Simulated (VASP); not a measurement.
# AlGaN2 (P1) in VASP: further runs

The runs below take AlGaN2 through single point, with r2SCAN.

Everything below comes from runs of VASP 6.6.1. Logs are shortened: lines on timing, memory, paths and dates and some standing lists are left out, and cuts for length are marked.

## 1. The cell of the first run

The typed cell holds 4 atoms: a = 3.139 Å, b = 3.139 Å, c = 4.422 Å, α = 90.00°, β = 90.00°, γ = 90.00°.

## 2. Single point, r2SCAN (atom 3 (N) moved -0.300 Å along Cartesian [1 1 0])

POSCAR reads:

```
AlGaN2
1.0
    3.1385264252      0.0000000000      0.0000000000
    0.0000000000      3.1385264252      0.0000000000
    0.0000000000      0.0000000000      4.4223567397
Al Ga N
1 1 2
Direct
    0.5000000000      0.5000000000      0.5000000000
    0.0000000000      0.0000000000      0.0000000000
    0.4324103080     -0.0675896920      0.7390831718
    0.0000000000      0.5000000000      0.2609168282
```

INCAR.step1 reads:

```
SYSTEM = AlGaN2
ALGO = Normal
EDIFF = 1E-5
ENCUT = 660
GGA = PE
GGA_COMPAT = .False.
ISMEAR = 0
LASPH = .True.
LCHARG = .False.
LREAL = .False.
LWAVE = .True.
NBANDS = 21
NELM = 120
PREC = Accurate
SIGMA = 0.05
```

INCAR.step2 reads:

```
SYSTEM = AlGaN2
ALGO = Normal
EDIFF = 1E-6
ENCUT = 660
GGA_COMPAT = .False.
ISIF = 2
ISMEAR = 0
ISTART = 1
LASPH = .True.
LCHARG = .True.
LELF = .True.
LMIXTAU = .True.
LREAL = .False.
LVHAR = .True.
LWAVE = .False.
METAGGA = R2SCAN
NBANDS = 21
NELM = 120
PREC = Accurate
SIGMA = 0.05
```

KPOINTS reads:

```
k-points
0
Gamma
  8 8 6
  0 0 0
```

Potentials or basis: VASP PAW PBE potentials, release 64 (Al, Ga_d, N).

On the command line:

```console
cat potpaw_PBE.64/Al/POTCAR potpaw_PBE.64/Ga_d/POTCAR potpaw_PBE.64/N/POTCAR > POTCAR
cp INCAR.step1 INCAR
mpirun -np 1 vasp_std > vasp.out
cp INCAR.step2 INCAR
mpirun -np 1 vasp_std > vasp.out
```

OUTCAR:

```text
SYSTEM = AlGaN2
   EDIFF = 1E-6
   ENCUT = 660
   ISIF = 2
   ISMEAR = 0
   ISTART = 1
   LASPH = .True.
   LREAL = .False.
   METAGGA = R2SCAN
   NELM = 120
   PREC = Accurate

 ion  position               nearest neighbor table
   1  0.500  0.500  0.500-   3 1.73   4 1.89   4 1.89   3 2.08   2 3.13   2 3.13   2 3.13   2 3.13
                             2 3.13   2 3.13   2 3.13   2 3.13
   2  0.000  0.000  0.000-   3 1.79   4 1.95   4 1.95   3 2.13   1 3.13   1 3.13   1 3.13   1 3.13
                             1 3.13   1 3.13   1 3.13   1 3.13
   3  0.432  0.932  0.739-   1 1.73   2 1.79   1 2.08   2 2.13
   4  0.000  0.500  0.261-   1 1.89   1 1.89   2 1.95   2 1.95

  LATTYP: Found a simple tetragonal cell.
 ALAT       =     3.1385264252
 C/A-ratio  =     1.4090551235

  Lattice vectors:

 A1 = (   3.1385264252,   0.0000000000,   0.0000000000)
 A2 = (   0.0000000000,   3.1385264252,   0.0000000000)
 A3 = (   0.0000000000,   0.0000000000,   4.4223567397)

Analysis of symmetry for initial positions (statically):
=====================================================================
 Subroutine PRICEL returns:
 Original cell was already a primitive cell.

 Routine SETGRP: Setting up the symmetry group for a
 simple tetragonal supercell.

 Subroutine GETGRP returns: Found  1 space group operations
 (whereof  1 operations were pure point group operations)
 out of a pool of 16 trial point group operations.

The static configuration has the point symmetry C_1 .

Analysis of symmetry for dynamics (positions and initial velocities):
=====================================================================
 Subroutine PRICEL returns:
 Original cell was already a primitive cell.

 Routine SETGRP: Setting up the symmetry group for a
 simple tetragonal supercell.

 Subroutine GETGRP returns: Found  1 space group operations
 (whereof  1 operations were pure point group operations)
 out of a pool of 16 trial point group operations.

The dynamic configuration has the point symmetry C_1 .

 Subroutine INISYM returns: Found  1 space group operations
 (whereof  1 operations are pure point group operations),
 and found     1 'primitive' translations

----------------------------------------------------------------------------------------

[... 94 lines left out ...]
   ENCUT  =  660.0 eV  48.51 Ry    6.96 a.u.   6.57  6.57  9.26*2*pi/ulx,y,z
   NELM   =    120;   NELMIN=  2; NELMDL=  0     # of ELM steps
   EDIFF  = 0.1E-05   stopping-criterion for ELM
   LREAL  =      F    real-space projection
   EDIFFG = 0.1E-04   stopping-criterion for IOM
   NSW    =      0    number of steps for IOM
   IBRION =     -1    ionic relax: 0-MD 1-quasi-New 2-CG
   NFREE  =      0    steps in history (QN), initial steepest desc. (CG)
   ISIF   =      2    stress and relaxation
   ISYM   =      2    0-nonsym 1-usesym 2-fastsym
   POTIM  = 0.5000    time-step for ionic-motion
   TEBEG  =    0.0;   TEEND  =   0.0 temperature during run
   PSTRESS=    0.0 pullay stress
   NELECT =      26.0000    total number of electrons
   NUPDOWN=      -1.0000    fix difference up-down
   EMIN   =  10.00;   EMAX   =-10.00  energy-range for DOS
   EFERMI =   0.00;   METHOD = LEGACY
   ISMEAR =     0;   SIGMA  =   0.05  broadening in eV -4-tet -1-fermi 0-gaus
   EFERMI_NEDOS =   21; number of points for ismear=-14 and -15
   IALGO  =     38    algorithm
   IMIX   =      4    mixing-type and parameters
     AMIX     =   0.40;   BMIX     =  1.00
     AMIX_MAG =   1.60;   BMIX_MAG =  1.00
  volume/ion in A,a.u.               =      10.89        73.49
  Fermi-wavevector in a.u.,A,eV,Ry     =   1.378365  2.604732 25.849565  1.899889
  Thomas-Fermi vector in A             =   2.503433
   LORBIT       =      0    0 simple, 1 ext, 2 COOP (PROOUT), +10 PAW based schemes
   METAGGA = R2SCAN    functional components
   LHFCALC =     F    Hartree Fock is set to
   AEXX    =    0.0000 exact exchange contribution
   IVDW    =     0    specifies the selected vdW correction
   LEPSILON=     F    determine dielectric tensor
   LRPA    =     F    only Hartree local field effects (RPA)
 non-spin polarized calculation
 Gauss-broadening in eV      SIGMA  =   0.05
  energy-cutoff  :      660.00
  volume of cell :       43.56
 maximum number of plane-waves:      1715
 NGX is ok and might be reduce to    28
   NGX = 13   NGY = 13   NGZ = 19

 number of electron      26.0000003 magnetization

 Free energy of the ion-electron system (eV)
  ---------------------------------------------------
  ext. energy  EPLUGINS =         0.00000000
  ---------------------------------------------------
  free energy    TOTEN  =       -40.34771570 eV

  energy without entropy =      -40.34771570  energy(sigma->0) =      -40.34771570

 E-fermi :   5.9206     XC(G=0): -12.0723

 val. band max:        5.6482662609   @ k =   0.0000   0.0000   0.0000
 cond. band min:       8.6581436564   @ k =   0.0000   0.0000   0.0000
 fundamental gap:      3.0098773955
 Fermi energy:         5.9205845664

 k-point     1 :       0.0000    0.0000    0.0000
  band No.  band energies     occupation
      1     -10.9776      2.00000
      2      -9.3726      2.00000
      3      -7.9683      2.00000
      4      -7.9649      2.00000
      5      -7.9071      2.00000
      6      -7.7601      2.00000
[... 565 lines left out ...]
     20      19.0792      0.00000
     21      19.9304      0.00000

 [... further k-points ...]

------------------------ aborting loop because EDIFF is reached ----------------------------------------

  FORCE on cell =-STRESS in cart. coord.  units (eV):
  Direction    XX          YY          ZZ          XY          YZ          ZX
  --------------------------------------------------------------------------------------
  -------------------------------------------------------------------------------------
  Total        0.9032210      1.2612159      2.6397426     -1.0015492      2.3694980     -1.8667109
  in kB       33.2199698     46.3868265     97.0882798    -36.8364299     87.1488334    -68.6566017
  external PRESSURE =      58.8983587 kB  Pullay stress =       0.0000000 kB

 VOLUME and BASIS-vectors are now :
 -----------------------------------------------------------------------------
  energy-cutoff  :      660.00
  volume of cell :       43.56
      direct lattice vectors                 reciprocal lattice vectors
     3.138526425  0.000000000  0.000000000     0.318620864  0.000000000  0.000000000
     0.000000000  3.138526425  0.000000000     0.000000000  0.318620864  0.000000000
     0.000000000  0.000000000  4.422356740     0.000000000  0.000000000  0.226123775

 POSITION                                       TOTAL-FORCE (eV/Angst)
 -----------------------------------------------------------------------------------
      1.56926      1.56926      2.21118        -0.354799     -2.738011     -1.034181
      0.00000      0.00000      0.00000        -2.189777     -0.193847      0.911933
      1.35713      2.92639      3.26849         3.093017      3.489814      0.064829
      0.00000      1.56926      1.15387        -0.548440     -0.557955      0.057419
 -----------------------------------------------------------------------------------
    total drift:                               -0.000062      0.001039      0.001184

  FREE ENERGIE OF THE ION-ELECTRON SYSTEM (eV)
  ---------------------------------------------------
  free  energy   TOTEN  =       -40.3477157021 eV

  energy  without entropy=      -40.3477157021  energy(sigma->0) =      -40.34771570
```

Wall time 16 min (1 thread of Oxide Virtual Turin-like, shared host); peak memory 0.34 GiB.

Results:

- Free energy: -40.3477 eV
- Pressure: 5.9 GPa
- Largest force: 4.664 eV/Å
- Band gap on the k mesh: 3.01 eV

Forces in eV/Å, atoms in the order of the input:
```
Al  -0.355 -2.738 -1.034
Ga  -2.190 -0.194  0.912
N    3.093  3.490  0.065
N   -0.548 -0.558  0.057
```

Caveat: the cell differs from its parent crystal (atom 3 (N) moved -0.300 Å along Cartesian [1 1 0]); the stress differs along the axes, from 3 to 10 GPa; the PAW data sets were made with another functional, which shifts forces and pressure a little.

## 3. Single point, r2SCAN (atom 3 (N) moved +0.240 Å along Cartesian [1 1 0])

Edit POSCAR of step 2 so:

```diff
@@ -10,3 +10,3 @@
     0.0000000000      0.0000000000      0.0000000000
-    0.4324103080     -0.0675896920      0.7390831718
+    0.5540717536      0.0540717536      0.7390831718
     0.0000000000      0.5000000000      0.2609168282
```

INCAR.step1 reads:

```
ALGO = Normal
EDIFF = 1E-5
ENCUT = 660
GGA = PE
GGA_COMPAT = F
ISMEAR = 0
LASPH = T
LCHARG = F
LREAL = F
LWAVE = T
NBANDS = 21
NELM = 120
PREC = Accurate
SIGMA = 0.05
```

INCAR.step2 reads:

```
ALGO = Normal
EDIFF = 1E-6
ENCUT = 660
GGA_COMPAT = F
ISIF = 2
ISMEAR = 0
ISTART = 1
LASPH = T
LCHARG = T
LELF = T
LMIXTAU = T
LREAL = F
LVHAR = T
LWAVE = F
METAGGA = R2SCAN
NBANDS = 21
NELM = 120
PREC = Accurate
SIGMA = 0.05
```

KPOINTS reads:

```
k-points
0
Gamma
  8 8 6
```

Potentials or basis: VASP PAW PBE potentials, release 64 (Al, Ga_d, N).

On the command line:

```console
cat potpaw_PBE.64/Al/POTCAR potpaw_PBE.64/Ga_d/POTCAR potpaw_PBE.64/N/POTCAR > POTCAR
cp INCAR.step1 INCAR
mpirun -np 1 vasp_std > vasp.out
cp INCAR.step2 INCAR
mpirun -np 1 vasp_std > vasp.out
```

Wall time 16 min (1 thread of Oxide Virtual Turin-like, shared host); peak memory 0.34 GiB.

Results (log left out):

- Free energy: -40.6027 eV
- Pressure: 4.0 GPa
- Largest force: 3.835 eV/Å
- Band gap on the k mesh: 3.11 eV

Forces in eV/Å, atoms in the order of the input:
```
Al   0.350  2.203 -0.670
Ga   1.774  0.211  0.592
N   -2.560 -2.855  0.009
N    0.436  0.441  0.069
```

Stress tensor (GPa, compression positive):
```
 2.31 -2.37  5.28
-2.37  3.18 -6.74
 5.28 -6.74  6.41
```

Levels at points of the mesh, in eV from the valence-band top:
```tsv
k point	band 10	band 11	band 12	band 13	band 14	band 15	band 16	band 17
(0.00, 0.00, 0.00)	-2.53	-0.63	-0.20	0.00	3.11	3.93	8.19	11.29
(0.50, 0.00, 0.00)	-3.42	-2.82	-1.27	-0.72	7.40	7.70	8.57	8.77
(0.00, 0.50, 0.00)	-3.46	-2.85	-1.27	-0.71	7.28	7.69	8.47	8.90
(0.50, 0.50, 0.00)	-2.79	-2.59	-2.50	-2.23	3.50	3.77	6.83	9.28
(0.00, 0.00, 0.50)	-1.78	-1.75	-1.16	-1.11	5.48	5.61	8.44	9.65
(0.50, 0.00, 0.50)	-1.44	-0.93	-0.76	-0.70	5.57	7.03	9.34	9.72
(0.00, 0.50, 0.50)	-1.37	-1.24	-0.91	-0.35	5.55	7.10	9.56	9.79
(0.50, 0.50, 0.50)	-4.28	-3.72	-3.24	-3.08	6.17	6.34	9.64	11.40
```

Caveat: the cell differs from its parent crystal (atom 3 (N) moved +0.240 Å along Cartesian [1 1 0]); the cell stands under pressure; the PAW data sets were made with another functional, which shifts forces and pressure a little. A k mesh can miss the band edges.

## 4. Single point, r2SCAN (atom 3 (N) moved -0.180 Å along Cartesian [1 1 0])

Edit POSCAR of step 3 so:

```diff
@@ -10,3 +10,3 @@
     0.0000000000      0.0000000000      0.0000000000
-    0.5540717536      0.0540717536      0.7390831718
+    0.4594461848     -0.0405538152      0.7390831718
     0.0000000000      0.5000000000      0.2609168282
```

INCAR.step1 reads:

```
SYSTEM = AlGaN2
ALGO     = Normal         ! electronic algorithm
EDIFF    = 1E-5           ! SCF threshold, eV
ENCUT    = 660            ! plane-wave cutoff, eV
GGA      = PE             ! functional
GGA_COMPAT= .False.      
ISMEAR   = 0              ! smearing method
LASPH    = .True.         ! aspherical terms in the spheres
LCHARG   = .False.        ! write CHGCAR
LREAL    = .False.        ! projectors in reciprocal space
LWAVE    = .True.         ! write WAVECAR
NBANDS   = 21             ! bands
NELM     = 120            ! most SCF steps
PREC     = Accurate       ! precision mode
SIGMA    = 0.05           ! smearing width, eV
```

INCAR.step2 reads:

```
SYSTEM = AlGaN2
ALGO     = Normal         ! electronic algorithm
EDIFF    = 1E-6           ! SCF threshold, eV
ENCUT    = 660            ! plane-wave cutoff, eV
GGA_COMPAT= .False.      
ISIF     = 2              ! what is computed and relaxed
ISMEAR   = 0              ! smearing method
ISTART   = 1            
LASPH    = .True.         ! aspherical terms in the spheres
LCHARG   = .True.         ! write CHGCAR
LELF     = .True.         ! ELF
LMIXTAU  = .True.       
LREAL    = .False.        ! projectors in reciprocal space
LVHAR    = .True.       
LWAVE    = .False.        ! write WAVECAR
METAGGA  = R2SCAN         ! meta-GGA
NBANDS   = 21             ! bands
NELM     = 120            ! most SCF steps
PREC     = Accurate       ! precision mode
SIGMA    = 0.05           ! smearing width, eV
```

KPOINTS reads:

```
k-points
0
Gamma
  8 8 6
  0 0 0
```

On the command line:

```console
cat potpaw_PBE.64/Al/POTCAR potpaw_PBE.64/Ga_d/POTCAR potpaw_PBE.64/N/POTCAR > POTCAR
cp INCAR.step1 INCAR
mpirun -np 1 vasp_std > vasp.out
cp INCAR.step2 INCAR
mpirun -np 1 vasp_std > vasp.out
```

Wall time 12 min (1 thread of Oxide Virtual Turin-like, shared host); peak memory 0.34 GiB.

It converged, with:

| Quantity | Value |
| --- | --- |
| Free energy | -40.8060 eV |
| Pressure | 2.4 GPa |
| Largest force | 2.937 eV/Å |
| Band gap on the k mesh | 3.21 eV |

Forces on the atoms (eV/Å):
```
Al  -0.302 -1.658 -0.380
Ga  -1.343 -0.192  0.337
N    1.970  2.178 -0.034
N   -0.326 -0.328  0.078
```

Stress tensor (GPa, compression positive):
```
 1.50 -1.33 -3.82
-1.33  2.00  4.90
-3.82  4.90  3.79
```

Levels at points of the mesh, in eV from the valence-band top:
| k point | band 9 | band 10 | band 11 | band 12 | band 13 | band 14 | band 15 | band 16 | band 17 | band 18 |
| --- | --- | --- | --- | --- | --- | --- | --- | --- | --- | --- |
| (0.00, 0.00, 0.00) | -2.51 | -2.49 | -0.50 | -0.13 | 0.00 | 3.21 | 3.98 | 8.25 | 11.56 | 11.82 |
| (0.50, 0.00, 0.00) | -4.63 | -3.29 | -2.84 | -1.20 | -0.71 | 7.54 | 7.75 | 8.62 | 8.92 | 10.57 |
| (0.00, 0.50, 0.00) | -4.55 | -3.31 | -2.86 | -1.20 | -0.71 | 7.46 | 7.75 | 8.56 | 8.99 | 10.52 |
| (0.50, 0.50, 0.00) | -5.15 | -2.66 | -2.50 | -2.44 | -2.24 | 3.63 | 3.78 | 6.89 | 9.38 | 13.44 |
| (0.00, 0.00, 0.50) | -2.74 | -1.73 | -1.71 | -1.11 | -1.08 | 5.61 | 5.75 | 8.54 | 9.81 | 11.76 |
| (0.50, 0.00, 0.50) | -6.38 | -1.32 | -0.89 | -0.72 | -0.67 | 5.66 | 7.13 | 9.56 | 9.93 | 11.08 |
| (0.00, 0.50, 0.50) | -6.37 | -1.20 | -1.16 | -0.87 | -0.39 | 5.64 | 7.17 | 9.73 | 9.98 | 10.79 |
| (0.50, 0.50, 0.50) | -4.59 | -4.19 | -3.61 | -3.26 | -3.14 | 6.40 | 6.51 | 9.63 | 11.51 | 11.74 |

Caveat: the cell differs from its parent crystal (atom 3 (N) moved -0.180 Å along Cartesian [1 1 0]); the PAW data sets were made with another functional, which shifts forces and pressure a little. A k mesh can miss the band edges.

## 5. Summary

```csv
cell,gap on the mesh (eV),pressure (GPa),largest force (eV/Å)
"as given, atomic positions A",3.01,5.9,4.66
"as given, atomic positions B",3.11,4.0,3.83
"as given, atomic positions C",3.21,2.4,2.94
```

Alike in all rows: task single point; level r2SCAN; potentials or basis VASP PAW PBE potentials, release 64 (Al, Ga_d, N); no spin polarisation; k mesh 8 × 8 × 6; cutoff (eV) 660; smearing gaussian 0.05 eV.

Caveats: the PAW data sets were made with another functional, which shifts forces and pressure a little; the stress differs along the axes, from 3 to 10 GPa (at least some runs); the cell stands under pressure (at least some runs).

Absolute energies hang on the potentials; compare differences alone.
